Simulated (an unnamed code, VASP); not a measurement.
# One calculation of TiSe2, two programs

File INCAR:

```
ALGO = Normal
EDIFF = 1E-6
ENCUT = 500
GGA = VW
GGA_COMPAT = F
ISIF = 2
ISMEAR = -1
LASPH = T
LCHARG = T
LELF = T
LREAL = F
LVHAR = T
LWAVE = F
NBANDS = 19
NELM = 120
PREC = Accurate
SIGMA = 0.05
```

KPOINTS

```
k-points
0
Gamma
  9 9 5
```

File POSCAR:

```
TiSe2
1.0
    3.5360000000      0.0000000000      0.0000000000
   -1.7680000000      3.0622658278      0.0000000000
    0.0000000000      0.0000000000      6.0040000000
Se Ti
2 1
Direct
    0.6666666667      0.3333333333      0.7448000000
    0.3333333333      0.6666666667      0.2552000000
    0.0000000000      0.0000000000      0.0000000000
```

File input.yaml:

```yaml
crystal:
  lattice:
    - [3.536, 0.0, 0.0]
    - [-1.768, 3.0622658278, 0.0]
    - [0.0, 0.0, 6.004]
  atoms:
    - { symbol: Se, position: [0.6666666667, 0.3333333333, 0.7448] }
    - { symbol: Se, position: [0.3333333333, 0.6666666667, 0.2552] }
    - { symbol: Ti, position: [0.0, 0.0, 0.0] }
hamiltonian:
  xc: { exchange: slater, correlation: vwn5 }
  pseudopotentials: { kind: paw }
kpoints:
  mp_grid: { grid: [9, 9, 5] }
scf:
  occupations: { method: fermi_dirac, width: 0.05 }
output:
  forces: true
  stress: true
  eigenvalues: true
  write_density: true
  write_potential: true
  elf: true
  volumetric_format: npy
```

Alike in both runs: task single point; functional SVWN5; k mesh 9 × 9 × 5; occupations fermi-dirac, width 0.05 eV; no spin polarisation.

```csv
,VASP,unnamed code
version,VASP 6.6.1,unnamed code
potentials or method,"VASP PAW PBE potentials, release 64 (Se, Ti_sv)",unnamed-code PAW
plane-wave cutoff (eV),500,420
valence electrons in the cell,24,44
```

|  | VASP | unnamed code | unnamed code less VASP |
| --- | --- | --- | --- |
| gap on the k mesh at the Fermi level (eV) | none | none | - |
| pressure (GPa) | -4.6 | -4.8 | -0.20 |
| traceless stress, the component that is largest in VASP (GPa) | 0.75 | 0.73 | -0.021 |
| rms of the force components (eV/Å) | 0.121 | 0.136 | +0.0151 |

VASP's potentials were made for PBE, not for SVWN5. Atom by atom the forces differ by 0.015 eV/Å (rms over components). A gap of «none» marks a metal or a gap that the smearing closes. With one functional, cell and mesh, what is left measures potentials, basis and numerics. VASP's potentials hold 24 valence electrons a cell and the unnamed code's 44, so a difference there can come from the potentials and not from the codes.

How long it took:

- unnamed code: 2.6 s of wall time on 2 threads of an Arm Neoverse V2, started by `dft run input.yaml --threads 2 --pin off --max-ram 5120MiB --backend cpu --events-out ev --progress --plain --runs-dir out`.

Each run was timed once on a host shared with other jobs, which can slow it. A run may also have computed things that aren't shown. The unnamed code was a development build. These times show the scale of the cost.
